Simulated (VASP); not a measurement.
A run of VASP 6.6.1 is set up as follows.

File INCAR:

```
SYSTEM = Ni
PREC     = Accurate       ! precision mode
ENCUT    = 520            ! plane-wave cutoff, eV
EDIFF    = 1E-6           ! SCF threshold, eV
ISMEAR   = -1             ! smearing method
SIGMA    = 0.1            ! smearing width, eV
LREAL    = .False.        ! projectors in reciprocal space
LASPH    = .True.         ! aspherical terms in the spheres
NELM     = 60             ! most SCF steps
ALGO     = Normal         ! electronic algorithm
ISIF     = 2              ! what is computed and relaxed
LWAVE    = .False.        ! write WAVECAR
LCHARG   = .True.         ! write CHGCAR
GGA      = PS             ! functional
LELF     = .True.         ! ELF
LVHAR    = .True.       
NBANDS   = 17             ! bands
```

File KPOINTS:

```
Automatic mesh
0
Gamma
  24 24 13
  0 0 0
```

POSCAR

```
Ni
1.0
    2.4434674628      0.0000000000      0.0000000000
   -1.2217337314      2.1161048961      0.0000000000
    0.0000000000      0.0000000000      4.0175301701
Ni
2
Direct
    0.3333333333      0.6666666667      0.2500000000
    0.6666666667      0.3333333333      0.7500000000
```

Potentials or basis: VASP PAW PBE potentials, release 64 (Ni).

The run is started by

```console
$ cat potpaw_PBE.64/Ni/POTCAR > POTCAR
$ mpirun -np 1 vasp_std > vasp.out
```

(1) What does it give for the pressure?

(2) Estimate the band gap on the k mesh.

## Answers

(1) 0.0 GPa.

(2) zero (band 10 reaches 9.82 eV, above the bottom of band 11 at 9.28 eV).

Caveat: the PAW data sets were made with another functional, which shifts forces and pressure a little; the run has no spin polarisation.

Run time: the PBEsol single point behind this (2 atoms in its input) needed 71 s (wall time) on one MPI rank of Intel Xeon Platinum 8488C (Sapphire Rapids). The host was shared, so the time is rough.
